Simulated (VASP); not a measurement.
Input of a VASP 6.6.1 run:

Contents of INCAR:

```
ALGO = Fast
EDIFF = 1E-6
ENCUT = 520
GGA = PE
ISIF = 2
ISMEAR = 0
LASPH = T
LCHARG = F
LREAL = F
LWAVE = F
NBANDS = 36
NELM = 60
PREC = Accurate
SIGMA = 0.15
```

Contents of KPOINTS:

```
k-points
0
Gamma
  10 10 10
```

Contents of POSCAR:

```
CoSi
1.0
    4.4308490603      0.0000000000      0.0000000000
    0.0000000000      4.4308490603      0.0000000000
    0.0000000000      0.0000000000      4.4308490603
Co Si
4 4
Direct
    0.1296083002      0.1663068418      0.1817174532
    0.3549810884      0.8549810884      0.6450189116
    0.6450189116      0.3549810884      0.8549810884
    0.8549810884      0.6450189116      0.3549810884
    0.8431597103      0.8431597103      0.8431597103
    0.6568402897      0.1568402897      0.3431597103
    0.3431597103      0.6568402897      0.1568402897
    0.1568402897      0.3431597103      0.6568402897
```

Potentials or basis: VASP PAW PBE potentials, release 64 (Co, Si).

Launch:

```sh
$ cat potpaw_PBE.64/Co/POTCAR potpaw_PBE.64/Si/POTCAR > POTCAR
$ mpirun -np 1 vasp_std > vasp.out
```

(1) What does it give for the pressure?

(2) What does it give for the band gap on the k mesh?

(3) Estimate the largest force.

## Answers

(1) 1.1 GPa.

(2) zero (bands 26 and 27 overlap by 0.23 eV).

(3) 2.558 eV/Å.

Caveat: the cell differs from its parent crystal (atom 1 (Co) moved -0.200 Å towards its neighbour atom 2 (Co) at 2.725 Å); the run has no spin polarisation; forces of over 1 eV/Å act on the atoms, so gaps and moduli don't describe the material at rest.

Timing: the PBE single point behind this (8 atoms in its input) took 36 min of wall time on one MPI rank of virtual AMD Turin. The host was shared, so the time is rough.
